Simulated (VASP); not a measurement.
Set up this calculation in VASP 6.6.1, as the native input.

```yaml
Task: single point
Functional: PBE
Potentials_or_basis: VASP PAW PBE potentials, release 64 (Mo_sv, S)
Cutoff: 520 eV
k_mesh: 2 × 2 × 1
Occupations: fermi-dirac, width 0.17 eV
Spin: no spin polarisation
Dipole_correction: no
Further_INCAR_settings: LREAL = Auto; ALGO = Normal; EDIFF = 1e-06; NBANDS = 122
```

The structure of MoS2 lies in POSCAR:

```
MoS2
1.0
   -3.1914850000     -5.5278130000      0.0000000000
    4.7872270000     -2.7639070000      0.0000000000
    0.0000000000      0.0000000000     12.7354460000
Mo S
8 16
Direct
    0.4726782658      0.3274433393      0.2809560026
    0.5397267537      0.6587383131      0.8026259936
    0.2068520137      0.8444063962      0.2916819717
    0.2904241302      0.1460938149      0.8003331803
   -0.0534130407      0.3158055972      0.2940768623
    0.0166256642      0.6562798376      0.7999484274
    0.6971414382      0.8292726547      0.2814742413
    0.7819890005      0.1559788507      0.8048402859
    0.5505690672      0.3364647048      0.6804630164
    0.4494587072      0.6463952351      0.1694326214
    0.5284561829      0.3200516668      0.9221899257
    0.4543980379      0.6792459438      0.4131696683
    0.2857584336      0.8122852237      0.6843105455
    0.2127945273      0.1625639523      0.1654908670
    0.2995861856      0.7947241310      0.9287778379
    0.2268853635      0.1881467568      0.4088667173
    0.0334092526      0.2960012401      0.6916915199
   -0.0413809702      0.6676585953      0.1627661882
    0.0101650949      0.3406443329      0.9250402381
   -0.0497511997      0.6713740110      0.4008183145
    0.7794173767      0.8294152056      0.6782487241
    0.7033544907      0.1674759327      0.1633079831
    0.7887808127      0.8352188296      0.9273723119
    0.7048291006      0.1443740817      0.4211866628
```

These files were run (other wordings do the same):

INCAR

```
SYSTEM = MoS2
PREC = Accurate ; ENCUT = 520
EDIFF = 1E-6 ; ISMEAR = -1
SIGMA = 0.17 ; LREAL = Auto
LASPH = .True. ; NELM = 80
ALGO = Normal ; ISIF = 2
LWAVE = .False. ; LCHARG = .True.
GGA = PE ; LELF = .True.
LVHAR = .True. ; NBANDS = 122
```

KPOINTS

```
regular mesh
0
Gamma
  2 2 1
  0 0 0
```

Potentials or basis: VASP PAW PBE potentials, release 64 (Mo_sv, S).

Launch:

```sh
$ cat potpaw_PBE.64/Mo_sv/POTCAR potpaw_PBE.64/S/POTCAR > POTCAR
$ mpirun -np 1 vasp_std > vasp.out
```

Results of the run:

The pressure is 2.4 GPa. The largest force is 3.613 eV/Å and the band gap on the k mesh is 0.59 eV (least direct gap 1.02 eV).

Caveat: the k points lie up to 0.57 Å⁻¹ apart; the atoms stand as in a frame of molecular dynamics; forces of over 1 eV/Å act on the atoms, so gaps and moduli don't describe the material at rest.

It took 9.4 min on 1 thread of Intel(R) Xeon(R) Platinum 8488C (Sapphire Rapids) (shared host), peak memory 0.5 GiB.
